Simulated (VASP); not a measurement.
# CdS (I-4m2) in VASP: single point with HSE06

Aim: the single point of CdS with HSE06.

Everything below comes from runs of VASP 6.6.1. Logs are shortened: lines on timing, memory, paths and dates and some standing lists are left out, and cuts for length are marked.

### 1 The cell of the first run

The structure is tetragonal, space group I-4m2 (No. 119). The conventional cell has a = 4.240 Å, b = 4.240 Å, c = 5.695 Å, α = 90.00°, β = 90.00°, γ = 90.00°. Within 3.4 Å of Cd (site symmetry -4m2) lie 4 S at 2.55 Å. S (site symmetry -4m2) has 4 Cd at 2.55 Å within 3.4 Å.

### 2 Single point, HSE06 (epitaxial xy strain +2.0%)

Contents of POSCAR:

```
CdS
1.0
    0.0000000000      2.9979991399      2.8477437577
    2.9979991399      0.0000000000      2.8477437577
    2.9979991399      2.9979991399      0.0000000000
Cd S
1 1
Direct
    0.0000000000      0.0000000000      0.0000000000
    0.2500000000      0.2500000000      0.2500000000
```

Contents of INCAR.step1:

```
  ALGO = Normal
  EDIFF = 1E-5
  ENCUT = 520
  GGA = PE
  ISIF = 2
  ISMEAR = 0
  KPAR = 4
  LASPH = T
  LCHARG = F
  LREAL = F
  LWAVE = T
  NBANDS = 16
  NELM = 80
  PREC = Accurate
  SIGMA = 0.01
```

Contents of INCAR.step2:

```
  ALGO = Normal
  EDIFF = 1E-6
  ENCUT = 520
  GGA = PE
  HFSCREEN = 0.2079
  ISIF = 2
  ISMEAR = 0
  ISTART = 1
  KPAR = 4
  LASPH = T
  LCHARG = F
  LHFCALC = T
  LREAL = F
  LWAVE = F
  NBANDS = 16
  NELM = 80
  PREC = Accurate
  PRECFOCK = Normal
  SIGMA = 0.01
```

Contents of KPOINTS:

```
k-points
0
Gamma
  6 6 6
```

Potentials or basis: VASP PAW PBE potentials, release 64 (Cd, S).

Command:

```console
> cat potpaw_PBE.64/Cd/POTCAR potpaw_PBE.64/S/POTCAR > POTCAR
> cp INCAR.step1 INCAR
> mpirun -np 4 vasp_std > vasp.out
> cp INCAR.step2 INCAR
> mpirun -np 4 vasp_std > vasp.out
```

OUTCAR:

```text
EDIFF = 1E-6
   ENCUT = 520
   GGA = PE
   HFSCREEN = 0.2079
   ISIF = 2
   ISMEAR = 0
   ISTART = 1
   LASPH = T
   LHFCALC = T
   LREAL = F
   NELM = 80
   PREC = Accurate
   PRECFOCK = Normal

 ion  position               nearest neighbor table
   1  0.000  0.000  0.000-   2 2.55   2 2.55   2 2.55   2 2.55
   2  0.250  0.250  0.250-   1 2.55   1 2.55   1 2.55   1 2.55

  LATTYP: Found a body centered tetragonal cell.
 ALAT       =     4.2398110436
 C/A-ratio  =     1.3433352234

  Lattice vectors:

 A1 = (   0.0000000000,  -2.9979991399,  -2.8477437577)
 A2 = (   0.0000000000,   2.9979991399,  -2.8477437577)
 A3 = (   2.9979991399,   0.0000000000,   2.8477437577)

Analysis of symmetry for initial positions (statically):
=====================================================================
 Subroutine PRICEL returns:
 Original cell was already a primitive cell.

 Routine SETGRP: Setting up the symmetry group for a
 body centered tetragonal supercell.

 Subroutine GETGRP returns: Found  8 space group operations
 (whereof  8 operations were pure point group operations)
 out of a pool of 16 trial point group operations.

The static configuration has the point symmetry D_2d.

Analysis of symmetry for dynamics (positions and initial velocities):
=====================================================================
 Subroutine PRICEL returns:
 Original cell was already a primitive cell.

 Routine SETGRP: Setting up the symmetry group for a
 body centered tetragonal supercell.

 Subroutine GETGRP returns: Found  8 space group operations
 (whereof  8 operations were pure point group operations)
 out of a pool of 16 trial point group operations.

The dynamic configuration has the point symmetry D_2d.

 Subroutine INISYM returns: Found  8 space group operations
 (whereof  8 operations are pure point group operations),
 and found     1 'primitive' translations

----------------------------------------------------------------------------------------

                                     Primitive cell

  volume of cell :      51.1910

  direct lattice vectors                    reciprocal lattice vectors
     0.000000000  2.997999140  2.847743758    -0.166777900  0.166777900  0.175577595
     2.997999140  0.000000000  2.847743758     0.166777900 -0.166777900  0.175577595
     2.997999140  2.997999140  0.000000000     0.166777900  0.166777900 -0.175577595

  length of vectors
     4.134929667  4.134929667  4.239811044     0.294036099  0.294036099  0.294036099

  position of ions in fractional coordinates (direct lattice)
     0.000000000  0.000000000  0.000000000
     0.250000000  0.250000000  0.250000000

  ion indices of the primitive-cell ions
   primitive index   ion index
                 1           1
                 2           2

----------------------------------------------------------------------------------------

 KPOINTS: k-points

Automatic generation of k-mesh.
 Grid dimensions read from file:
 generate k-points for:    6    6    6

 Generating k-lattice:

  Cartesian coordinates                     Fractional coordinates (reciprocal lattice)
    -0.027796317  0.027796317  0.029262932     0.166666667 -0.000000000  0.000000000
     0.027796317 -0.027796317  0.029262932    -0.000000000  0.166666667  0.000000000
     0.027796317  0.027796317 -0.029262932     0.000000000  0.000000000  0.166666667

  Length of vectors
     0.049006017  0.049006017  0.049006017

  Shift w.r.t. Gamma in fractional coordinates (k-lattice)
     0.000000000  0.000000000  0.000000000

 Subroutine IBZKPT returns following result:
 ===========================================

 Found     30 irreducible k-points:

 Following reciprocal coordinates:
            Coordinates               Weight
  0.000000  0.000000  0.000000      1.000000
  0.166667  0.000000  0.000000      8.000000
  0.333333  0.000000  0.000000      8.000000
  0.500000  0.000000  0.000000      4.000000
  0.166667  0.166667  0.000000      2.000000
  0.333333  0.166667  0.000000      8.000000
[... 16 lines left out ...]
  0.333333  0.000000  0.333333      4.000000
  0.500000  0.000000  0.333333     16.000000
 [... further k-points ...]
   k-points           NKPTS =     30   k-points in BZ     NKDIM =    216   number of bands    NBANDS=     16
   number of dos      NEDOS =    301   number of ions     NIONS =      2
   total plane-waves  NPLWV =  32768
   dimension x,y,z NGX =    32 NGY =   32 NGZ =   32
   dimension x,y,z NGXF=    64 NGYF=   64 NGZF=   64
   ions per type =               1   1
   NGX,Y,Z   is equivalent  to a cutoff of  12.87, 12.87, 12.55 a.u.
   NGXF,Y,Z  is equivalent  to a cutoff of  25.73, 25.73, 25.09 a.u.
 SYSTEM =  unknown system
   PREC   = accura    normal or accurate (medium, high low for compatibility)
   ISTART =      1    job   : 0-new  1-cont  2-samecut
   ICHARG =      0    charge: 1-file 2-atom 10-const
   ISPIN  =      1    spin polarized calculation?
   LNONCOLLINEAR =      F non collinear calculations
   LSORBIT =      F    spin-orbit coupling
   LASPH  =      T    aspherical Exc in radial PAW
   ENCUT  =  520.0 eV  38.22 Ry    6.18 a.u.   7.69  7.69  7.88*2*pi/ulx,y,z
   NELM   =     80;   NELMIN=  2; NELMDL=  0     # of ELM steps
   EDIFF  = 0.1E-05   stopping-criterion for ELM
   LREAL  =      F    real-space projection
   EDIFFG = 0.1E-04   stopping-criterion for IOM
   NSW    =      0    number of steps for IOM
   IBRION =     -1    ionic relax: 0-MD 1-quasi-New 2-CG
   NFREE  =      0    steps in history (QN), initial steepest desc. (CG)
   ISIF   =      2    stress and relaxation
   ISYM   =      3    0-nonsym 1-usesym 2-fastsym
   POTIM  = 0.5000    time-step for ionic-motion
   TEBEG  =    0.0;   TEEND  =   0.0 temperature during run
   PSTRESS=    0.0 pullay stress
   NELECT =      18.0000    total number of electrons
   NUPDOWN=      -1.0000    fix difference up-down
   EMIN   =  10.00;   EMAX   =-10.00  energy-range for DOS
   EFERMI =   0.00;   METHOD = LEGACY
   ISMEAR =     0;   SIGMA  =   0.01  broadening in eV -4-tet -1-fermi 0-gaus
   EFERMI_NEDOS =   21; number of points for ismear=-14 and -15
   IALGO  =     38    algorithm
   IMIX   =      1    mixing-type and parameters
     AMIX     =   0.40;   BMIX     =  1.00
     AMIX_MAG =   1.60;   BMIX_MAG =  1.00
  volume/ion in A,a.u.               =      25.60       172.73
  Fermi-wavevector in a.u.,A,eV,Ry     =   1.155494  2.183567 18.166042  1.335166
  Thomas-Fermi vector in A             =   2.292122
   LORBIT       =      0    0 simple, 1 ext, 2 COOP (PROOUT), +10 PAW based schemes
   GGA     = PE    functional components
   LHFCALC =     T    Hartree Fock is set to
   PRECFOCK=normal    Normal, Fast or Accurate (Low or Medium for compatibility)
   ENCUT4O =  -1.0   cutoff for four orbital integrals eV
   NKREDX  =     1    reduce k-point grid by
   NKREDY  =     1    reduce k-point grid by
   NKREDZ  =     1    reduce k-point grid by
   AEXX    =    0.2500 exact exchange contribution
   HFSCREEN=    0.2079 screening length (either q_TF or 0.3 A-1)
   HFSCREENC=   0.2079 screening length for correlation (either q_TF or 0.3 A-1)
   ENCUTFOCK=  -1.0 apply spherical cutoff to Coloumb kernel
   IVDW    =     0    specifies the selected vdW correction
   LEPSILON=     F    determine dielectric tensor
   LRPA    =     F    only Hartree local field effects (RPA)
 non-spin polarized calculation
 Gauss-broadening in eV      SIGMA  =   0.01
  energy-cutoff  :      520.00
  volume of cell :       51.19
 maximum number of plane-waves:      1403
  NGX = 24; NGY = 24; NGZ = 24

 number of electron      18.0000003 magnetization

 Free energy of the ion-electron system (eV)
  ---------------------------------------------------
  ext. energy  EPLUGINS =         0.00000000
  ---------------------------------------------------
  free energy    TOTEN  =        -7.61569224 eV

  energy without entropy =       -7.61569224  energy(sigma->0) =       -7.61569224

 E-fermi :   0.5986     XC(G=0):  -7.4806

 val. band max:        0.4939768858   @ k =   0.0000   0.0000   0.0000
 cond. band min:       2.4870187567   @ k =   0.0000   0.0000   0.0000
 fundamental gap:      1.9930418709
 Fermi energy:         0.5986270440

 k-point     1 :       0.0000    0.0000    0.0000
  band No.  band energies     occupation
      1     -12.9537      2.00000
      2      -8.3568      2.00000
      3      -8.3568      2.00000
      4      -8.3311      2.00000
      5      -7.9174      2.00000
      6      -7.9025      2.00000
[... 8 lines left out ...]
     15      12.9442      0.00000
     16      13.4333      0.00000

 k-point     2 :       0.1667    0.0000    0.0000
  band No.  band energies     occupation
      1     -12.8466      2.00000
      2      -8.3231      2.00000
      3      -8.3069      2.00000
      4      -8.2375      2.00000
      5      -7.9146      2.00000
      6      -7.9057      2.00000
[... 8 lines left out ...]
     15      12.3757      0.00000
     16      13.4659      0.00000

 k-point     3 :       0.3333    0.0000    0.0000
  band No.  band energies     occupation
      1     -12.6335      2.00000
      2      -8.2698      2.00000
      3      -8.2458      2.00000
      4      -7.9142      2.00000
      5      -7.8909      2.00000
      6      -7.8535      2.00000
[... 8 lines left out ...]
     15      12.7575      0.00000
     16      12.9192      0.00000

 k-point     4 :       0.5000    0.0000    0.0000
  band No.  band energies     occupation
      1     -12.5290      2.00000
      2      -8.2521      2.00000
      3      -8.2232      2.00000
      4      -7.8914      2.00000
      5      -7.8677      2.00000
      6      -7.5240      2.00000
[... 8 lines left out ...]
     15      14.1124      0.00000
     16      14.4732      0.00000

 k-point     5 :       0.1667    0.1667    0.0000
  band No.  band energies     occupation
      1     -12.8049      2.00000
      2      -8.2869      2.00000
      3      -8.2869      2.00000
      4      -8.2393      2.00000
      5      -7.9165      2.00000
      6      -7.8950      2.00000
[... 8 lines left out ...]
     15      13.0149      0.00000
     16      15.1430      0.00000

 k-point     6 :       0.3333    0.1667    0.0000
  band No.  band energies     occupation
      1     -12.6268      2.00000
      2      -8.2355      2.00000
      3      -8.2213      2.00000
      4      -8.0508      2.00000
      5      -7.8715      2.00000
      6      -7.8333      2.00000
[... 8 lines left out ...]
     15      13.4819      0.00000
     16      14.5259      0.00000
[... 267 lines left out ...]
 k-point    21 :      -0.1667    0.3333    0.1667
  band No.  band energies     occupation
      1     -12.5026      2.00000
      2      -8.1892      2.00000
      3      -8.1501      2.00000
      4      -7.9794      2.00000
      5      -7.8797      2.00000
      6      -7.6108      2.00000
[... 8 lines left out ...]
     15      14.2648      0.00000
     16      14.9649      0.00000

 k-point    22 :      -0.3333    0.5000    0.1667
  band No.  band energies     occupation
      1     -12.3929      2.00000
      2      -8.1258      2.00000
      3      -8.1108      2.00000
      4      -7.9937      2.00000
      5      -7.8648      2.00000
      6      -7.2800      2.00000
[... 8 lines left out ...]
     15      14.9668      0.00000
     16      14.9756      0.00000

 k-point    23 :       0.3333    0.0000    0.3333
  band No.  band energies     occupation
      1     -12.5399      2.00000
      2      -8.1434      2.00000
      3      -8.1009      2.00000
      4      -8.0989      2.00000
      5      -7.8628      2.00000
      6      -7.7863      2.00000
[... 8 lines left out ...]
     15      13.8316      0.00000
     16      16.9921      0.00000

 k-point    24 :       0.5000    0.0000    0.3333
  band No.  band energies     occupation
      1     -12.4387      2.00000
      2      -8.1499      2.00000
      3      -8.0794      2.00000
      4      -8.0182      2.00000
      5      -7.8593      2.00000
      6      -7.4838      2.00000
[... 8 lines left out ...]
     15      14.3867      0.00000
     16      15.4933      0.00000

 [... further k-points ...]

------------------------ aborting loop because EDIFF is reached ----------------------------------------

  FORCE on cell =-STRESS in cart. coord.  units (eV):
  Direction    XX          YY          ZZ          XY          YZ          ZX
  --------------------------------------------------------------------------------------
  -------------------------------------------------------------------------------------
  Total       -0.1211901     -0.1211901      0.1878591      0.0000000      0.0000000      0.0000000
  in kB       -3.7930075     -3.7930075      5.8796154      0.0000000      0.0000000      0.0000000
  external PRESSURE =      -0.5687999 kB  Pullay stress =       0.0000000 kB

 VOLUME and BASIS-vectors are now :
 -----------------------------------------------------------------------------
  energy-cutoff  :      520.00
  volume of cell :       51.19
      direct lattice vectors                 reciprocal lattice vectors
     0.000000000  2.997999140  2.847743758    -0.166777900  0.166777900  0.175577595
     2.997999140  0.000000000  2.847743758     0.166777900 -0.166777900  0.175577595
     2.997999140  2.997999140  0.000000000     0.166777900  0.166777900 -0.175577595

 POSITION                                       TOTAL-FORCE (eV/Angst)
 -----------------------------------------------------------------------------------
      0.00000      0.00000      0.00000         0.000000      0.000000      0.000000
      1.49900      1.49900      1.42387        -0.000000     -0.000000     -0.000000
 -----------------------------------------------------------------------------------
    total drift:                               -0.000001     -0.000001      0.000006

  FREE ENERGIE OF THE ION-ELECTRON SYSTEM (eV)
  ---------------------------------------------------
  free  energy   TOTEN  =        -7.6156922421 eV

  energy  without entropy=       -7.6156922421  energy(sigma->0) =       -7.61569224
```

Wall time 35 min (4 MPI ranks of Oxide Virtual Turin-like, shared host); peak memory 0.28 GiB.

What came out:

```
Free energy            : -7.6157 eV
Pressure               : -0.1 GPa
Band gap on the k mesh : 1.99 eV
```

Caveat: the cell differs from its parent crystal (epitaxial xy strain +2.0%); the structure was generated, so it needn't be the stable form of CdS; the PAW data sets were made with another functional, which shifts forces and pressure a little.
